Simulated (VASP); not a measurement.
# ZnAu (Pm-3m) in VASP: further runs, part 2 of 2

VASP 6.6.1.

**4. Single point, r2SCAN**

This run uses another cell than the first one, of 15.54 Å³/atom.

Contents of POSCAR:

```
ZnAu
1.0
    3.1441599203      0.0000000000      0.0000000000
    0.0000000000      3.1441599203      0.0000000000
    0.0000000000      0.0000000000      3.1441599203
Au Zn
1 1
Direct
    0.0000000000      0.0000000000      0.0000000000
    0.5000000000      0.5000000000      0.5000000000
```

Contents of INCAR.step1:

```
PREC = Accurate ; ENCUT = 550
ISMEAR = 1 ; SIGMA = 0.01
LREAL = False ; LASPH = True
NELM = 120 ; NBANDS = 18
GGA = PE ; ALGO = Normal
EDIFF = 1E-5 ; LWAVE = True
LCHARG = False ; GGA_COMPAT = False
```

Contents of INCAR.step2:

```
PREC = Accurate ; ENCUT = 550
EDIFF = 1E-6 ; ISMEAR = 1
SIGMA = 0.01 ; LREAL = False
LASPH = True ; NELM = 120
ALGO = Normal ; ISIF = 2
LWAVE = False ; LCHARG = False
METAGGA = R2SCAN ; LMIXTAU = True
NBANDS = 18 ; ISTART = 1
GGA_COMPAT = False
```

Contents of KPOINTS:

```
Automatic mesh
0
Gamma
  6 6 6
```

Launch:

```console
> cat potpaw_PBE.64/Au/POTCAR potpaw_PBE.64/Zn/POTCAR > POTCAR
> cp INCAR.step1 INCAR
> mpirun -np 1 vasp_std > vasp.out
> cp INCAR.step2 INCAR
> mpirun -np 1 vasp_std > vasp.out
```

Wall time 48 s (1 thread of Intel Xeon 8481C, shared host); peak memory 0.15 GiB.

The run converged. Its results:

```
Free energy            : -59.8782 eV
Pressure               : 0.3 GPa
Band gap on the k mesh : zero (an odd number of electrons rules out a gap without spin polarisation)
```

Levels at points of the mesh, in eV from the Fermi level:
| k point | band 9 | band 10 | band 11 | band 12 | band 13 | band 14 |
| --- | --- | --- | --- | --- | --- | --- |
| (0.00, 0.00, 0.00) | -4.20 | -4.20 | -4.20 | 5.12 | 5.12 | 5.12 |
| (0.50, 0.00, 0.00) | -5.41 | -5.41 | -4.36 | -2.75 | 10.64 | 11.39 |
| (0.50, 0.50, 0.00) | -4.56 | -3.60 | -2.22 | -2.22 | 0.64 | 2.60 |
| (0.50, 0.50, 0.50) | -3.55 | -3.55 | 1.64 | 3.60 | 3.69 | 3.69 |

Caveat: the PAW data sets were made with another functional, which shifts forces and pressure a little; spin-orbit coupling is left out, which moves the levels of the heavy elements.

**5. Relaxation of cell and atoms, r2SCAN**

Contents of POSCAR:

```
ZnAu
1.0
    3.1662052700      0.0000000000      0.0000000000
    0.0000000000      3.1662052700      0.0000000000
    0.0000000000      0.0000000000      3.1662052700
Au Zn
1 1
Direct
    0.0000000000      0.0000000000      0.0000000000
    0.5000000000      0.5000000000      0.5000000000
```

Contents of INCAR.step1:

```
SYSTEM = ZnAu
ALGO = Normal
EDIFF = 1E-5
EDIFFG = -0.005
ENCUT = 550
GGA = PE
GGA_COMPAT = .FALSE.
IBRION = 2
ISIF = 3
ISMEAR = 1
LASPH = .TRUE.
LCHARG = .FALSE.
LREAL = .FALSE.
LWAVE = .TRUE.
NELM = 120
NELMIN = 4
NSW = 100
PREC = Accurate
SIGMA = 0.01
```

Contents of INCAR.step2:

```
SYSTEM = ZnAu
ALGO = Normal
EDIFF = 1E-7
EDIFFG = -0.01
ENCUT = 550
GGA_COMPAT = .FALSE.
IBRION = 2
ISIF = 3
ISMEAR = 1
ISTART = 1
LASPH = .TRUE.
LCHARG = .FALSE.
LMIXTAU = .TRUE.
LREAL = .FALSE.
LWAVE = .FALSE.
METAGGA = R2SCAN
NELM = 120
NELMIN = 4
NSW = 60
PREC = Accurate
SIGMA = 0.01
```

Contents of KPOINTS:

```
k-points
0
G
  6 6 6
  0 0 0
```

Potentials or basis: VASP PAW PBE potentials, release 64 (Au, Zn).

Launch:

```console
> cat potpaw_PBE.64/Au/POTCAR potpaw_PBE.64/Zn/POTCAR > POTCAR
> cp INCAR.step1 INCAR
> mpirun -np 1 vasp_std > vasp.out
> cp INCAR.step2 INCAR
> mpirun -np 1 vasp_std > vasp.out
```

OUTCAR:

```text
SYSTEM = ZnAu
   EDIFF = 1E-7
   EDIFFG = -0.01
   ENCUT = 550
   IBRION = 2
   ISIF = 3
   ISMEAR = 1
   ISTART = 1
   LASPH = .TRUE.
   LREAL = .FALSE.
   METAGGA = R2SCAN
   NELM = 120
   NELMIN = 4
   NSW = 60
   PREC = Accurate

 ion  position               nearest neighbor table
   1  0.000  0.000  0.000-   2 2.74   2 2.74   2 2.74   2 2.74   2 2.74   2 2.74   2 2.74   2 2.74

   2  0.500  0.500  0.500-   1 2.74   1 2.74   1 2.74   1 2.74   1 2.74   1 2.74   1 2.74   1 2.74

  LATTYP: Found a simple cubic cell.
 ALAT       =     3.1662052700

  Lattice vectors:

 A1 = (   3.1662052700,   0.0000000000,   0.0000000000)
 A2 = (   0.0000000000,   3.1662052700,   0.0000000000)
 A3 = (   0.0000000000,   0.0000000000,   3.1662052700)

[... 178 lines left out ...]
  Total       -0.2804832     -0.2804832     -0.2804832      0.0000000      0.0000000      0.0000000
  in kB      -14.1579431    -14.1579431    -14.1579431      0.0000000      0.0000000      0.0000000
  external PRESSURE =     -14.1579431 kB  Pullay stress =       0.0000000 kB
[... 239 lines left out ...]
--------------------------------------- Ionic step        8  -------------------------------------------

 number of electron      23.0000011 magnetization

 Free energy of the ion-electron system (eV)
  ---------------------------------------------------
  ext. energy  EPLUGINS =         0.00000000
  ---------------------------------------------------
  free energy    TOTEN  =       -59.87851710 eV

  energy without entropy =      -59.87825816  energy(sigma->0) =      -59.87843079

 E-fermi :   7.0603     XC(G=0): -13.3682

 val. band max:        7.0596577694   @ k =   0.3333   0.1667   0.1667
 cond. band min:       7.0697563521   @ k =   0.3333   0.3333   0.0000
 fundamental gap:      0.0100985826
 Fermi energy:         7.0602637752

 k-point     1 :       0.0000    0.0000    0.0000
  band No.  band energies     occupation
      1      -4.0526      2.00000
      2      -1.5743      2.00000
      3      -1.5743      2.00000
      4      -0.8847      2.00000
      5      -0.8847      2.00000
      6      -0.8847      2.00000
      7       1.1656      2.00000
      8       1.1656      2.00000
      9       2.8996      2.00000
     10       2.8996      2.00000
     11       2.8996      2.00000
     12      12.1566      0.00000
     13      12.1566      0.00000
     14      12.1566      0.00000
[... 370 lines left out ...]
  FREE ENERGIE OF THE ION-ELECTRON SYSTEM (eV)
  ---------------------------------------------------
  free  energy   TOTEN  =       -59.8785170994 eV

  energy  without entropy=      -59.8782581608  energy(sigma->0) =      -59.87843079

 reached required accuracy - stopping structural energy minimisation
```

It took 6.3 min on 1 thread of Intel Xeon 8481C, shared host; peak memory 0.15 GiB.

What came out:

- Free energy: -59.8785 eV
- Relaxed volume: 15.70 Å³/atom
- Relaxed cell: a = 3.155 Å, b = 3.155 Å, c = 3.155 Å, α = 90.00°, β = 90.00°, γ = 90.00°
- Space group after relaxing (to 0.1 Å): Pm-3m (No. 221)
- Energy gained by relaxing: 0.9 meV/atom
- Ionic steps: 8
- Pressure after relaxing: 0.0 GPa
- Band gap on the k mesh: zero (an odd number of electrons rules out a gap without spin polarisation)

The path:
```
step  energy change (eV)  largest force (eV/Å)  pressure (GPa)  volume (Å³)
   1              0.0000                0.0000           -1.42        31.74
   2             -0.0017                0.0000            0.26        31.10
   3             -0.0017                0.0000            0.19        31.27
   4             -0.0017                0.0000            0.19        31.32
   5             -0.0014                0.0000           -0.54        31.53
   6             -0.0017                0.0000            0.11        31.38
   7             -0.0017                0.0000           -0.11        31.44
   8             -0.0017                0.0000            0.01        31.41
```

Final structure:
```cif
data_structure
_symmetry_space_group_name_H-M 'P 1'
_symmetry_Int_Tables_number 1
_cell_length_a 3.1550
_cell_length_b 3.1550
_cell_length_c 3.1550
_cell_angle_alpha 90.000
_cell_angle_beta 90.000
_cell_angle_gamma 90.000
_cell_volume 31.41
loop_
_atom_site_label
_atom_site_type_symbol
_atom_site_fract_x
_atom_site_fract_y
_atom_site_fract_z
_atom_site_occupancy
Au1 Au 0.00000 0.00000 0.00000 1
Zn1 Zn 0.50000 0.50000 0.50000 1
```

Levels at points of the mesh, in eV from the Fermi level:
| k point | band 7 | band 8 | band 9 | band 10 | band 11 | band 12 | band 13 | band 14 | band 15 |
| --- | --- | --- | --- | --- | --- | --- | --- | --- | --- |
| (0.00, 0.00, 0.00) | -5.89 | -5.89 | -4.16 | -4.16 | -4.16 | 5.10 | 5.10 | 5.10 | 9.18 |
| (0.50, 0.00, 0.00) | -6.24 | -5.75 | -5.35 | -5.35 | -4.31 | -2.73 | 10.63 | 11.32 | 11.32 |
| (0.50, 0.50, 0.00) | -5.51 | -4.53 | -4.53 | -3.57 | -2.17 | -2.17 | 0.61 | 2.53 | 10.84 |
| (0.50, 0.50, 0.50) | -6.90 | -6.90 | -3.52 | -3.52 | 1.59 | 3.52 | 3.68 | 3.68 | 3.68 |

Caveat: the PAW data sets were made with another functional, which shifts forces and pressure a little; spin-orbit coupling is left out, which moves the levels of the heavy elements.

**6. Summary**

```csv
task,level,U,cell,smearing,gap on the mesh (eV),pressure (GPa),relaxed volume (Å³/atom)
relaxation of cell and atoms,r2SCAN+U,Au d U = 6.0 eV,"relaxed from a = 3.166 Å, 2 atoms",methfessel-paxton 0.1 eV,none,0.0,15.52
relaxation of cell and atoms,r2SCAN+D3(BJ)+U,Au d U = 2.0 eV,"relaxed from a = 3.166 Å, 2 atoms",fermi-dirac 0.1 eV,none,0.0,15.29
single point,r2SCAN,-,"a = 3.144 Å, 2 atoms",methfessel-paxton 0.01 eV,none,0.3,-
relaxation of cell and atoms,r2SCAN,-,"relaxed from a = 3.166 Å, 2 atoms",methfessel-paxton 0.01 eV,none,0.0,15.70
```

Alike in all rows: potentials or basis VASP PAW PBE potentials, release 64 (Au, Zn); no spin polarisation; k mesh 6 × 6 × 6; cutoff (eV) 550.

Caveats: the PAW data sets were made with another functional, which shifts forces and pressure a little; spin-orbit coupling is left out, which moves the levels of the heavy elements; U without spin polarisation on a metal has little footing (at least some runs); the U is typed as a test and isn't derived for this compound (at least some runs).

Total energies depend on the potentials used, so only differences within one code and one set of settings carry meaning.

The gap in the log of VASP goes by the Fermi energy; the results here count the filled bands.